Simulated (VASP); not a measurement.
# GeF2: single point with PBE+D3(BJ)

The system is GeF2, a sheet with vacuum.

```
Ge F
1.0
     4.01242    0.11756    0.00000
    -1.90305    3.53437    0.00000
     0.00000    0.00000   43.42374
Ge F
2 4
Direct
  0.93959 0.65381 0.23552
  0.32048 0.27292 0.31717
  0.11089 0.10927 0.25638
  0.39702 0.81361 0.21599
  0.48028 0.73035 0.33671
  0.77594 0.44422 0.29631
```

```
Program                : VASP 6.6.1
Task                   : single point
Functional             : PBE
Dispersion             : D3(BJ)
Potentials or basis    : VASP PAW PBE potentials, release 64 (Ge_d, F)
Cutoff                 : 520 eV
k mesh                 : 6 × 6 × 1
Occupations            : gaussian, width 0.02 eV
Spin                   : no spin polarisation
Dipole correction      : yes
Further INCAR settings : ALGO = Normal; EDIFF = 1e-06; NBANDS = 37
```

```json
{
  "Largest force": "0.137 eV/Å",
  "Band gap on the k mesh": "3.77 eV (least direct gap 4.16 eV)",
  "Dispersion energy per atom": "-0.091 eV"
}
```

Forces in eV/Å, atoms in the order of the input:
```
Ge  -0.074 -0.115 -0.001
Ge  -0.062 -0.122  0.001
F   -0.007  0.082  0.044
F    0.082  0.032 -0.041
F   -0.014  0.087  0.041
F    0.075  0.035 -0.044
```

Levels at points of the mesh, in eV from the valence-band top:
```csv
k point,band 26,band 27,band 28,band 29,band 30,band 31
"(0.00, 0.00, 0.00)",-2.07,-1.70,-0.83,3.77,4.01,6.59
"(0.50, 0.00, 0.00)",-1.89,-0.30,-0.05,4.10,4.73,5.91
"(0.50, 0.50, 0.00)",-1.81,-0.23,-0.23,4.57,5.02,5.53
```

It took 15 min on 1 thread of Intel(R) Xeon(R) Platinum 8259CL CPU @ 2.50GHz (Skylake/Cascade Lake) (shared host), peak memory 0.73 GiB.
